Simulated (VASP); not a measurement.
# ZrBr (P1) in VASP: further runs

ZrBr is run at these levels: LDA; tasks: single point.

All numbers are computed with VASP 6.6.1; they aren't measurements. Logs are shortened: lines on timing, memory, paths and dates and some standing lists are left out, and cuts for length are marked.

## 1. The cell of the first run

The typed cell holds 4 atoms: a = 3.632 Å, b = 3.402 Å, c = 10.169 Å, α = 83.86°, β = 96.29°, γ = 118.72°.

## 2. Single point, LDA

Input file INCAR:

```
SYSTEM = ZrBr
ALGO = Normal ; EDIFF = 1E-6
ENCUT = 400 ; GGA_COMPAT = .FALSE.
ISIF = 2 ; ISMEAR = 0
LASPH = .TRUE. ; LCHARG = .FALSE.
LREAL = .FALSE. ; LWAVE = .FALSE.
NBANDS = 27 ; NELM = 120
PREC = Accurate ; SIGMA = 0.1
```

Input file KPOINTS:

```
k-points
0
G
  5 5 2
  0 0 0
```

Input file POSCAR:

```
ZrBr
1.0
    3.6286478900      0.1086050100      0.1184051800
   -1.7202689200      2.9327251700     -0.1110672400
   -1.4667032300      0.7814081900     10.0319429600
Zr Br
2 2
Direct
    0.1217979222      0.7194233415      0.6051641127
    0.7923072022      0.2067302845      0.3719110745
    0.4366068350      0.7214062671      0.1653706664
    0.6500522894      0.4255355754      0.8353497958
```

Potentials or basis: VASP PAW LDA potentials, release 64 (Zr_sv, Br).

On the command line:

```console
$ cat potpaw_LDA.64/Zr_sv/POTCAR potpaw_LDA.64/Br/POTCAR > POTCAR
$ mpirun -np 1 vasp_std > vasp.out
```

OUTCAR:

```text
SYSTEM = ZrBr
   EDIFF = 1E-6
   ENCUT = 400
   ISIF = 2
   ISMEAR = 0
   LASPH = .TRUE.
   LREAL = .FALSE.
   NELM = 120
   PREC = Accurate

 ion  position               nearest neighbor table
   1  0.122  0.719  0.605-   4 2.85   2 2.89   2 3.20   4 3.24   4 3.27   2 3.29
   2  0.792  0.207  0.372-   3 2.63   1 2.89   3 3.05   3 3.15   1 3.20   1 3.29
   3  0.437  0.721  0.165-   2 2.63   2 3.05   2 3.15
   4  0.650  0.426  0.835-   1 2.85   1 3.24   1 3.27

  LATTYP: Found a triclinic cell.
 ALAT       =     3.4018433256
 B/A-ratio  =     1.7572579512
 C/A-ratio  =     3.8593833578
 COS(alpha) =     0.0090902023
 COS(beta)  =     0.3487090610
 COS(gamma) =     0.8461958608

  Lattice vectors:

 A1 = (   1.7202689200,  -2.9327251700,   0.1110672400)
 A2 = (  -0.1881100500,  -5.9740553500,   0.1037293000)
 A3 = (   8.7239990100,  -0.5641981700,  -9.7951326000)

Analysis of symmetry for initial positions (statically):
=====================================================================
 Subroutine PRICEL returns:
 Original cell was already a primitive cell.

 Routine SETGRP: Setting up the symmetry group for a
 triclinic supercell.

 Subroutine GETGRP returns: Found  1 space group operations
 (whereof  1 operations were pure point group operations)
 out of a pool of  2 trial point group operations.

The static configuration has the point symmetry C_1 .

Analysis of symmetry for dynamics (positions and initial velocities):
=====================================================================
 Subroutine PRICEL returns:
 Original cell was already a primitive cell.

 Routine SETGRP: Setting up the symmetry group for a
 triclinic supercell.

 Subroutine GETGRP returns: Found  1 space group operations
 (whereof  1 operations were pure point group operations)
 out of a pool of  2 trial point group operations.

The dynamic configuration has the point symmetry C_1 .

 Subroutine INISYM returns: Found  1 space group operations
 (whereof  1 operations are pure point group operations),
 and found     1 'primitive' translations

----------------------------------------------------------------------------------------

                                     Primitive cell

  volume of cell :     109.3152

  direct lattice vectors                    reciprocal lattice vectors
     3.628647890  0.108605010  0.118405180     0.269932372  0.159360610  0.027052087
    -1.720268920  2.932725170 -0.111067240    -0.009120380  0.334592467 -0.027395509
    -1.466703230  0.781408190 10.031942960    -0.003286937  0.001823489  0.099058991

  length of vectors
     3.632203236  3.401843326 10.168662482     0.314628519  0.335835993  0.099130282

  position of ions in fractional coordinates (direct lattice)
     0.121797922  0.719423341  0.605164113
     0.792307202  0.206730284  0.371911074
     0.436606835  0.721406267  0.165370666
     0.650052289  0.425535575  0.835349796

  ion indices of the primitive-cell ions
   primitive index   ion index
                 1           1
                 2           2
                 3           3
                 4           4

----------------------------------------------------------------------------------------

 KPOINTS: k-points

Automatic generation of k-mesh.
 Grid dimensions read from file:
 generate k-points for:    5    5    2

 Generating k-lattice:

  Cartesian coordinates                     Fractional coordinates (reciprocal lattice)
     0.053986474  0.031872122  0.005410417     0.200000000  0.000000000  0.000000000
    -0.001824076  0.066918493 -0.005479102     0.000000000  0.200000000 -0.000000000
    -0.001643469  0.000911745  0.049529496     0.000000000  0.000000000  0.500000000

  Length of vectors
     0.062925704  0.067167199  0.049565141

  Shift w.r.t. Gamma in fractional coordinates (k-lattice)
     0.000000000  0.000000000  0.000000000

 Subroutine IBZKPT returns following result:
 ===========================================

 Found     26 irreducible k-points:

 Following reciprocal coordinates:
            Coordinates               Weight
  0.000000  0.000000  0.000000      1.000000
  0.200000  0.000000 -0.000000      2.000000
  0.400000 -0.000000 -0.000000      2.000000
  0.000000  0.200000  0.000000      2.000000
  0.200000  0.200000  0.000000      2.000000
  0.400000  0.200000  0.000000      2.000000
[... 16 lines left out ...]
  0.200000  0.400000  0.500000      2.000000
  0.400000  0.400000  0.500000      2.000000
 [... further k-points ...]
   k-points           NKPTS =     26   k-points in BZ     NKDIM =     26   number of bands    NBANDS=     27
   number of dos      NEDOS =    301   number of ions     NIONS =      4
   total plane-waves  NPLWV =  40320
   dimension x,y,z NGX =    24 NGY =   24 NGZ =   70
   dimension x,y,z NGXF=    48 NGYF=   48 NGZF=  140
   ions per type =               2   2
   NGX,Y,Z   is equivalent  to a cutoff of  10.98, 11.73, 11.44 a.u.
   NGXF,Y,Z  is equivalent  to a cutoff of  21.97, 23.46, 22.89 a.u.
 SYSTEM =  ZrBr
   PREC   = accura    normal or accurate (medium, high low for compatibility)
   ISTART =      0    job   : 0-new  1-cont  2-samecut
   ICHARG =      2    charge: 1-file 2-atom 10-const
   ISPIN  =      1    spin polarized calculation?
   LNONCOLLINEAR =      F non collinear calculations
   LSORBIT =      F    spin-orbit coupling
   LASPH  =      T    aspherical Exc in radial PAW
   ENCUT  =  400.0 eV  29.40 Ry    5.42 a.u.   5.92  5.55 16.58*2*pi/ulx,y,z
   NELM   =    120;   NELMIN=  2; NELMDL= -5     # of ELM steps
   EDIFF  = 0.1E-05   stopping-criterion for ELM
   LREAL  =      F    real-space projection
   EDIFFG = 0.1E-04   stopping-criterion for IOM
   NSW    =      0    number of steps for IOM
   IBRION =     -1    ionic relax: 0-MD 1-quasi-New 2-CG
   NFREE  =      0    steps in history (QN), initial steepest desc. (CG)
   ISIF   =      2    stress and relaxation
   ISYM   =      2    0-nonsym 1-usesym 2-fastsym
   POTIM  = 0.5000    time-step for ionic-motion
   TEBEG  =    0.0;   TEEND  =   0.0 temperature during run
   PSTRESS=    0.0 pullay stress
   NELECT =      38.0000    total number of electrons
   NUPDOWN=      -1.0000    fix difference up-down
   EMIN   =  10.00;   EMAX   =-10.00  energy-range for DOS
   EFERMI =   0.00;   METHOD = LEGACY
   ISMEAR =     0;   SIGMA  =   0.10  broadening in eV -4-tet -1-fermi 0-gaus
   EFERMI_NEDOS =   21; number of points for ismear=-14 and -15
   IALGO  =     38    algorithm
   IMIX   =      4    mixing-type and parameters
     AMIX     =   0.40;   BMIX     =  1.00
     AMIX_MAG =   1.60;   BMIX_MAG =  1.00
  volume/ion in A,a.u.               =      27.33       184.42
  Fermi-wavevector in a.u.,A,eV,Ry     =   1.151090  2.175244 18.027819  1.325007
  Thomas-Fermi vector in A             =   2.287749
   LORBIT       =      0    0 simple, 1 ext, 2 COOP (PROOUT), +10 PAW based schemes
   GGA     = CA    functional components
   LHFCALC =     F    Hartree Fock is set to
   AEXX    =    0.0000 exact exchange contribution
   IVDW    =     0    specifies the selected vdW correction
   LEPSILON=     F    determine dielectric tensor
   LRPA    =     F    only Hartree local field effects (RPA)
 non-spin polarized calculation
 Gauss-broadening in eV      SIGMA  =   0.10
  energy-cutoff  :      400.00
  volume of cell :      109.32
 maximum number of plane-waves:      2010
   NGX = 11   NGY = 11   NGZ = 33

 number of electron      37.9999998 magnetization

 Free energy of the ion-electron system (eV)
  ---------------------------------------------------
  ext. energy  EPLUGINS =         0.00000000
  ---------------------------------------------------
  free energy    TOTEN  =       -25.61254338 eV

  energy without entropy =      -25.61171499  energy(sigma->0) =      -25.61212919

 E-fermi :   5.1448     XC(G=0):  -9.8577

 val. band max:        5.0061189806   @ k =   0.0000   0.0000   0.0000
 cond. band min:       5.3063350259   @ k =  -0.4000   0.4000   0.0000
 fundamental gap:      0.3002160453
 Fermi energy:         5.1448067224

 k-point     1 :       0.0000    0.0000    0.0000
  band No.  band energies     occupation
      1     -44.1728      2.00000
      2     -44.0384      2.00000
      3     -22.6417      2.00000
      4     -22.1424      2.00000
      5     -22.1062      2.00000
      6     -22.0884      2.00000
[... 19 lines left out ...]
     26       7.8324      0.00000
     27       8.2476      0.00000

 k-point     2 :       0.2000    0.0000   -0.0000
  band No.  band energies     occupation
      1     -44.1618      2.00000
      2     -44.0353      2.00000
      3     -22.6229      2.00000
      4     -22.2778      2.00000
      5     -22.1287      2.00000
      6     -22.1085      2.00000
[... 19 lines left out ...]
     26       8.0651      0.00000
     27       8.5404      0.00000

 k-point     3 :       0.4000   -0.0000   -0.0000
  band No.  band energies     occupation
      1     -44.1432      2.00000
      2     -44.0310      2.00000
      3     -22.6097      2.00000
      4     -22.4335      2.00000
      5     -22.1988      2.00000
      6     -22.1382      2.00000
[... 19 lines left out ...]
     26       8.3518      0.00000
     27       8.8388      0.00000

 k-point     4 :       0.0000    0.2000    0.0000
  band No.  band energies     occupation
      1     -44.1539      2.00000
      2     -44.0344      2.00000
      3     -22.6132      2.00000
      4     -22.2889      2.00000
      5     -22.1694      2.00000
      6     -22.1008      2.00000
[... 19 lines left out ...]
     26       8.1719      0.00000
     27       8.4078      0.00000
[... 516 lines left out ...]
      4     -22.4494      2.00000
      5     -22.2425      2.00000
      6     -22.1598      2.00000
[... 19 lines left out ...]
     26       8.3946      0.00000
     27       8.8891      0.00000

 k-point    23 :       0.2000    0.4000    0.5000
  band No.  band energies     occupation
      1     -44.1157      2.00000
      2     -44.0288      2.00000
      3     -22.6162      2.00000
      4     -22.4404      2.00000
      5     -22.3135      2.00000
      6     -22.1382      2.00000
[... 19 lines left out ...]
     26       8.5696      0.00000
     27       9.9115      0.00000

 k-point    24 :       0.4000    0.4000    0.5000
  band No.  band energies     occupation
      1     -44.1214      2.00000
      2     -44.0251      2.00000
      3     -22.5932      2.00000
      4     -22.4485      2.00000
      5     -22.3016      2.00000
      6     -22.1736      2.00000
[... 19 lines left out ...]
     26       8.7429      0.00000
     27       9.5564      0.00000

 [... further k-points ...]

------------------------ aborting loop because EDIFF is reached ----------------------------------------

  FORCE on cell =-STRESS in cart. coord.  units (eV):
  Direction    XX          YY          ZZ          XY          YZ          ZX
  --------------------------------------------------------------------------------------
  -------------------------------------------------------------------------------------
  Total       -6.1234320     -2.0450008     -8.1409549     -1.3757638      3.1242300     -0.3828213
  in kB      -89.7480019    -29.9725280   -119.3178011    -20.1638641     45.7902367     -5.6108158
  external PRESSURE =     -79.6794437 kB  Pullay stress =       0.0000000 kB

 VOLUME and BASIS-vectors are now :
 -----------------------------------------------------------------------------
  energy-cutoff  :      400.00
  volume of cell :      109.32
      direct lattice vectors                 reciprocal lattice vectors
     3.628647890  0.108605010  0.118405180     0.269932372  0.159360610  0.027052087
    -1.720268920  2.932725170 -0.111067240    -0.009120380  0.334592467 -0.027395509
    -1.466703230  0.781408190 10.031942960    -0.003286937  0.001823489  0.099058991

 POSITION                                       TOTAL-FORCE (eV/Angst)
 -----------------------------------------------------------------------------------
     -1.68324      2.59598      6.00549         0.343231      1.032772      1.672478
      1.97389      0.98295      3.80184        -0.287713     -0.007482     -0.566331
      0.10073      2.29233      1.63056         0.106534     -0.816920      0.889645
      0.40156      1.97133      8.40989        -0.162051     -0.208370     -1.995791
 -----------------------------------------------------------------------------------
    total drift:                                0.000122      0.000071     -0.000125

  FREE ENERGIE OF THE ION-ELECTRON SYSTEM (eV)
  ---------------------------------------------------
  free  energy   TOTEN  =       -25.6125433792 eV

  energy  without entropy=      -25.6117149912  energy(sigma->0) =      -25.61212919
```

It took 42 s on 1 thread of Intel Xeon (Emerald Rapids), shared host; peak memory 0.18 GiB.

Results:

```yaml
Free_energy: -25.6125 eV
Pressure: -8.0 GPa
Largest_force: 2.013 eV/Å
Band_gap_on_the_k_mesh: 0.30 eV (least direct gap 0.35 eV)
```

Forces in eV/Å, atoms in the order of the input:
```
Zr   0.343  1.033  1.672
Zr  -0.288 -0.007 -0.566
Br   0.107 -0.817  0.890
Br  -0.162 -0.208 -1.996
```

Levels at points of the mesh, in eV from the valence-band top:
| k point | band 15 | band 16 | band 17 | band 18 | band 19 | band 20 | band 21 | band 22 | band 23 | band 24 |
| --- | --- | --- | --- | --- | --- | --- | --- | --- | --- | --- |
| (0.00, 0.00, 0.00) | -2.21 | -1.83 | -1.36 | -1.06 | 0.00 | 0.35 | 0.79 | 0.94 | 1.43 | 2.01 |
| (0.00, 0.00, 0.50) | -2.21 | -1.76 | -1.52 | -1.06 | -0.01 | 0.36 | 0.81 | 0.93 | 1.42 | 2.00 |

Caveat: the stress differs along the axes, from -12 to -3 GPa; forces of over 1 eV/Å act on the atoms, so gaps and moduli don't describe the material at rest.

## 3. Single point, LDA

Input file INCAR:

```
PREC = Accurate
ENCUT = 400
EDIFF = 1E-6
ISMEAR = 0
SIGMA = 0.1
LREAL = F
LASPH = T
NELM = 120
ALGO = Normal
ISIF = 2
LWAVE = F
LCHARG = F
GGA = CA
NBANDS = 27
GGA_COMPAT = F
```

Input file KPOINTS:

```
Automatic mesh
0
Gamma
  5 5 2
```

Input file POSCAR:

```
ZrBr
1.0
    3.6286478900      0.1086050100      0.1184051800
   -1.7202689200      2.9327251700     -0.1110672400
   -1.4667032300      0.7814081900     10.0319429600
Zr Br
2 2
Direct
    0.1134644043      0.7177216142      0.6089876717
    0.7817301176      0.1970040444      0.3620060256
    0.4426444222      0.7351205929      0.1666912810
    0.6656038763      0.4248681549      0.8409721846
```

Potentials or basis: VASP PAW LDA potentials, release 64 (Zr_sv, Br).

On the command line:

```console
$ cat potpaw_LDA.64/Zr_sv/POTCAR potpaw_LDA.64/Br/POTCAR > POTCAR
$ mpirun -np 1 vasp_std > vasp.out
```

OUTCAR:

```text
PREC = Accurate
   ENCUT = 400
   EDIFF = 1E-6
   ISMEAR = 0
   LREAL = F
   LASPH = T
   NELM = 120
   ISIF = 2
   GGA = CA

 ion  position               nearest neighbor table
   1  0.113  0.718  0.609-   4 2.83   2 3.02   2 3.28   4 3.30   4 3.31   2 3.39
   2  0.782  0.197  0.362-   3 2.49   3 3.02   1 3.02   3 3.11   1 3.28   1 3.39
   3  0.443  0.735  0.167-   2 2.49   2 3.02   2 3.11
   4  0.666  0.425  0.841-   1 2.83   1 3.30   1 3.31

  LATTYP: Found a triclinic cell.
[... 921 lines left out ...]

  FORCE on cell =-STRESS in cart. coord.  units (eV):
  Direction    XX          YY          ZZ          XY          YZ          ZX
  --------------------------------------------------------------------------------------
  -------------------------------------------------------------------------------------
  Total       -6.2068999     -1.4547860     -7.5456017     -1.3454714      4.0529039     -0.3545230
  in kB      -90.9713488    -21.3220528   -110.5920141    -19.7198842     59.4013338     -5.1960616
  external PRESSURE =     -74.2951386 kB  Pullay stress =       0.0000000 kB

 VOLUME and BASIS-vectors are now :
 -----------------------------------------------------------------------------
  energy-cutoff  :      400.00
  volume of cell :      109.32
      direct lattice vectors                 reciprocal lattice vectors
     3.628647890  0.108605010  0.118405180     0.269932372  0.159360610  0.027052087
    -1.720268920  2.932725170 -0.111067240    -0.009120380  0.334592467 -0.027395509
    -1.466703230  0.781408190 10.031942960    -0.003286937  0.001823489  0.099058991

 POSITION                                       TOTAL-FORCE (eV/Angst)
 -----------------------------------------------------------------------------------
     -1.71616      2.59307      6.04305         0.296577      0.785709      0.867554
      1.96677      0.94553      3.70230        -0.202831      0.932829      1.369512
      0.09711      2.33423      1.64300         0.062989     -1.538775     -0.292290
      0.45090      1.97545      8.46821        -0.156735     -0.179763     -1.944776
 -----------------------------------------------------------------------------------
    total drift:                                0.000066      0.000415      0.000808

  FREE ENERGIE OF THE ION-ELECTRON SYSTEM (eV)
  ---------------------------------------------------
  free  energy   TOTEN  =       -25.4234334059 eV

  energy  without entropy=      -25.4154764857  energy(sigma->0) =      -25.41945495
```

It took 55 s on 1 thread of Intel Xeon 8481C, shared host; peak memory 0.18 GiB.

What came out:

| Quantity | Value |
| --- | --- |
| Free energy | -25.4234 eV |
| Pressure | -7.4 GPa |
| Largest force | 1.959 eV/Å |
| Band gap on the k mesh | 0.09 eV (least direct gap 0.34 eV) |

Forces on the atoms (eV/Å):
```
Zr   0.297  0.786  0.868
Zr  -0.203  0.933  1.370
Br   0.063 -1.539 -0.292
Br  -0.157 -0.180 -1.945
```

Caveat: the stress differs along the axes, from -11 to -2 GPa; forces of over 1 eV/Å act on the atoms, so gaps and moduli don't describe the material at rest. A k mesh can miss the band edges.
